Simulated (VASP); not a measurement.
Set up this calculation in VASP 6.6.1, as the native input.

```
Task                   : single point
Functional             : PBE
Potentials or basis    : VASP PAW PBE potentials, release 64 (Nb_sv, As)
Cutoff                 : 500 eV
k mesh                 : 3 × 3 × 4
Occupations            : gaussian, width 0.01 eV
Spin                   : no spin polarisation
Dipole correction      : no
Further INCAR settings : ALGO = Normal; EDIFF = 1e-06; NBANDS = 26; ISYM = 0
```

The structure of NbAs lies in POSCAR:

```
NbAs
1.0
   -1.7258500000      1.7258500000      5.8400000000
    1.7258500000     -1.7258500000      5.8400000000
    1.7258500000      1.7258500000     -5.8400000000
Nb As
2 2
Direct
    0.5000000000      0.0000000000      0.5000000000
    0.7500000000      0.7500000000      0.0000000000
    0.9160000000      0.4160000000      0.5000000000
    0.1660000000      0.1660000000      0.0000000000
```

The input as run:

INCAR

```
ALGO = Normal
EDIFF = 1E-6
ENCUT = 500
GGA = PE
GGA_COMPAT = False
ISIF = 2
ISMEAR = 0
ISYM = 0
LASPH = True
LCHARG = False
LREAL = False
LWAVE = False
NBANDS = 26
NELM = 120
PREC = Accurate
SIGMA = 0.01
```

KPOINTS

```
k-points
0
Gamma
  3 3 4
```

Potentials or basis: VASP PAW PBE potentials, release 64 (Nb_sv, As).

Command:

```console
$ cat potpaw_PBE.64/Nb_sv/POTCAR potpaw_PBE.64/As/POTCAR > POTCAR
$ mpirun -np 1 vasp_std > vasp.out
```

Results of the run:

The pressure is 3.2 GPa, the largest force is 0.312 eV/Å and the band gap on the k mesh is 0.37 eV.

Caveat: the k points lie up to 0.51 Å⁻¹ apart.

Wall time 3.4 min on 1 thread of Intel(R) Xeon(R) Processor (Emerald Rapids) (shared host), peak memory 0.3 GiB.
